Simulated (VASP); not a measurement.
# C in VASP: single point with PBE+D3(BJ)

Aim: the single point of C with PBE+D3(BJ).

All numbers are computed with VASP 6.6.1; they aren't measurements. Logs are shortened: lines on timing, memory, paths and dates and some standing lists are left out, and cuts for length are marked.

**1. The cell of the first run**

The cell holds a slab with vacuum, 4 atoms: a = 2.466 Å, b = 2.466 Å, c = 17.500 Å, α = 90.00°, β = 90.00°, γ = 120.00°.

**2. Single point, PBE+D3(BJ) (layers slid over each other)**

The input, INCAR:

```
SYSTEM = C
PREC = Accurate ; ENCUT = 520
EDIFF = 1E-6 ; ISMEAR = 0
SIGMA = 0.1 ; LREAL = .False.
LASPH = .True. ; NELM = 100
ALGO = Normal ; ISIF = 2
LWAVE = .False. ; LCHARG = .False.
LDIPOL = .True. ; IDIPOL = 3
DIPOL = 0.5 0.5 0.345 ; GGA = PE
IVDW = 12 ; NBANDS = 16
```

The input, KPOINTS:

```
regular mesh
0
Gamma
  15 15 1
  0 0 0
```

The input, POSCAR:

```
C
1.0
    2.4657189589      0.0000000000      0.0000000000
   -1.2328594795      2.1353752570      0.0000000000
    0.0000000000      0.0000000000     17.5000000000
C
4
Direct
    0.3333333333      0.6666666667      0.2571428571
    0.6666666667      0.3333333333      0.2571428571
    0.3333333333      1.1666666667      0.4320000000
    0.6666666667      0.8333333333      0.4320000000
```

Potentials or basis: VASP PAW PBE potentials, release 64 (C).

Command:

```bash
> cat potpaw_PBE.64/C/POTCAR > POTCAR
> mpirun -np 1 vasp_std > vasp.out
```

OUTCAR:

```text
SYSTEM = C
   PREC = Accurate
   ENCUT = 520
   EDIFF = 1E-6
   ISMEAR = 0
   LREAL = .False.
   LASPH = .True.
   NELM = 100
   ISIF = 2
   GGA = PE
   IVDW = 12
 IVDW          = 12

 ion  position               nearest neighbor table
   1  0.333  0.667  0.257-   2 1.42   2 1.42   2 1.42
   2  0.667  0.333  0.257-   1 1.42   1 1.42   1 1.42
   3  0.333  0.167  0.432-   4 1.42   4 1.42   4 1.42
   4  0.667  0.833  0.432-   3 1.42   3 1.42   3 1.42

  LATTYP: Found a hexagonal cell.
 ALAT       =     2.4657189589
 C/A-ratio  =     7.0973214270

  Lattice vectors:

 A1 = (   2.4657189589,   0.0000000000,   0.0000000000)
 A2 = (  -1.2328594795,   2.1353752570,   0.0000000000)
 A3 = (   0.0000000000,   0.0000000000,  17.5000000000)

Analysis of symmetry for initial positions (statically):
=====================================================================
 Subroutine PRICEL returns:
 Original cell was already a primitive cell.

 Routine SETGRP: Setting up the symmetry group for a
 hexagonal supercell.

 Subroutine GETGRP returns: Found  8 space group operations
 (whereof  4 operations were pure point group operations)
 out of a pool of 24 trial point group operations.

The static configuration has the point symmetry C_2v.
 The point group associated with its full space group is D_2h.

Analysis of symmetry for dynamics (positions and initial velocities):
=====================================================================
 Subroutine PRICEL returns:
 Original cell was already a primitive cell.

 Routine SETGRP: Setting up the symmetry group for a
 hexagonal supercell.

 Subroutine GETGRP returns: Found  8 space group operations
 (whereof  4 operations were pure point group operations)
 out of a pool of 24 trial point group operations.

The dynamic configuration has the point symmetry C_2v.
 The point group associated with its full space group is D_2h.

 Subroutine INISYM returns: Found  8 space group operations
 (whereof  4 operations are pure point group operations),
 and found     1 'primitive' translations

----------------------------------------------------------------------------------------

                                     Primitive cell

  volume of cell :      92.1416

  direct lattice vectors                    reciprocal lattice vectors
     2.465718959  0.000000000  0.000000000     0.405561224  0.234150882  0.000000000
[... 90 lines left out ...]
   EDIFF  = 0.1E-05   stopping-criterion for ELM
   LREAL  =      F    real-space projection
[... 7 lines left out ...]
   TEBEG  =    0.0;   TEEND  =   0.0 temperature during run
   PSTRESS=    0.0 pullay stress
   NELECT =      16.0000    total number of electrons
   NUPDOWN=      -1.0000    fix difference up-down
   EMIN   =  10.00;   EMAX   =-10.00  energy-range for DOS
   EFERMI =   0.00;   METHOD = LEGACY
   ISMEAR =     0;   SIGMA  =   0.10  broadening in eV -4-tet -1-fermi 0-gaus
   EFERMI_NEDOS =   21; number of points for ismear=-14 and -15
   IALGO  =     38    algorithm
   IMIX   =      4    mixing-type and parameters
     AMIX     =   0.40;   BMIX     =  1.00
     AMIX_MAG =   1.60;   BMIX_MAG =  1.00
  volume/ion in A,a.u.               =      23.04       155.45
  Fermi-wavevector in a.u.,A,eV,Ry     =   0.913334  1.725951 11.349690  0.834179
  Thomas-Fermi vector in A             =   2.037833
   LORBIT       =      0    0 simple, 1 ext, 2 COOP (PROOUT), +10 PAW based schemes
   GGA     = PE    functional components
   LHFCALC =     F    Hartree Fock is set to
   AEXX    =    0.0000 exact exchange contribution
   IVDW    =    12    specifies the selected vdW correction
   LEPSILON=     F    determine dielectric tensor
   LRPA    =     F    only Hartree local field effects (RPA)
 non-spin polarized calculation
 Gauss-broadening in eV      SIGMA  =   0.10
  energy-cutoff  :      520.00
  volume of cell :       92.14
 maximum number of plane-waves:      2521
   NGX =  9   NGY =  9   NGZ = 65

 dipolmoment           0.000000      0.000000      0.000284 electrons x Angstroem

 number of electron      15.9999998 magnetization

 dipolmoment           0.000000      0.000000     -0.000001 electrons x Angstroem

 Free energy of the ion-electron system (eV)
  ---------------------------------------------------
  ext. energy  EPLUGINS =         0.00000000
  ---------------------------------------------------
  free energy    TOTEN  =       -36.80884124 eV

  energy without entropy =      -36.80881063  energy(sigma->0) =      -36.80882593

 E-fermi :  -0.8874     XC(G=0):  -4.3719

 val. band max:       -1.0742150163   @ k =   0.3333   0.3333   0.0000
 cond. band min:      -0.7006175674   @ k =   0.3333   0.3333   0.0000
 fundamental gap:      0.3735974489
 Fermi energy:        -0.8874163046

 k-point     1 :       0.0000    0.0000    0.0000
  band No.  band energies     occupation
      1     -20.5259      2.00000
      2     -20.2282      2.00000
      3      -9.1883      2.00000
      4      -7.6868      2.00000
      5      -3.9068      2.00000
      6      -3.8927      2.00000
[... 433 lines left out ...]
      3      -9.6425      2.00000
      4      -9.5217      2.00000
      5      -6.7238      2.00000
      6      -6.6561      2.00000
[... 8 lines left out ...]
     15       7.5921      0.00000
     16       8.6341      0.00000

 [... further k-points ...]

------------------------ aborting loop because EDIFF is reached ----------------------------------------

 vacuum level on the upper side and lower side of the slab       (xc-potential included)        -0.160        -0.162

 Edisp (eV)   -0.50988

 E8    (eV) :    -0.1540

  FORCE on cell =-STRESS in cart. coord.  units (eV):
  Direction    XX          YY          ZZ          XY          YZ          ZX
  --------------------------------------------------------------------------------------
  -------------------------------------------------------------------------------------
  Total       0.01512     0.09039     0.66826    -0.06519     0.00000     0.00000
  in kB       0.26293     1.57177    11.61977    -1.13349     0.00000     0.00000
  external pressure =        4.48 kB  Pullay stress =        0.00 kB

 VOLUME and BASIS-vectors are now :
 -----------------------------------------------------------------------------
  energy-cutoff  :      520.00
  volume of cell :       92.14
      direct lattice vectors                 reciprocal lattice vectors
     2.465718959  0.000000000  0.000000000     0.405561224  0.234150882  0.000000000
    -1.232859480  2.135375257  0.000000000     0.000000000  0.468301764  0.000000000
     0.000000000  0.000000000 17.500000000     0.000000000  0.000000000  0.057142857

 POSITION                                       TOTAL-FORCE (eV/Angst)
 -----------------------------------------------------------------------------------
     -0.00000      1.42358      4.50000         0.002614      0.001509     -0.113377
      1.23286      0.71179      4.50000        -0.002614     -0.001509     -0.113377
      0.61643      0.35590      7.56000         0.002614      0.001509      0.113377
      0.61643      1.77948      7.56000        -0.002614     -0.001509      0.113377
 -----------------------------------------------------------------------------------
    total drift:                               -0.000000     -0.000000     -0.000034

  FREE ENERGIE OF THE ION-ELECTRON SYSTEM (eV)
  ---------------------------------------------------
  free  energy   TOTEN  =       -37.3187202822 eV

  energy  without entropy=      -37.3186896706  energy(sigma->0) =      -37.31870498

 vacuum level on the upper side and lower side of the slab         3.373         3.372
```

stdout:

```text
POSCAR found type information on POSCAR C
 POSCAR found :  1 types and       4 ions
 scaLAPACK will be used
 LDA part: xc-table for (Slater+PW92), standard interpolation
 POSCAR, INCAR and KPOINTS ok, starting setup
 FFT: planning ... GRIDC
 FFT: planning ... GRID_SOFT
 FFT: planning ... GRID
 WAVECAR not read
 entering main loop
```

It took 52 s on 1 thread of Intel Xeon 6975P-C (Granite Rapids), shared host; peak memory 0.23 GiB.

What came out:

```yaml
Free_energy: -37.3187 eV
Largest_force: 0.113 eV/Å
Dispersion_energy_per_atom: -0.127 eV
```

Forces on the atoms (eV/Å):
```
C    0.003  0.002 -0.113
C   -0.003 -0.002 -0.113
C    0.003  0.002  0.113
C   -0.003 -0.002  0.113
```

Caveat: the cell differs from its parent crystal (layers slid over each other).
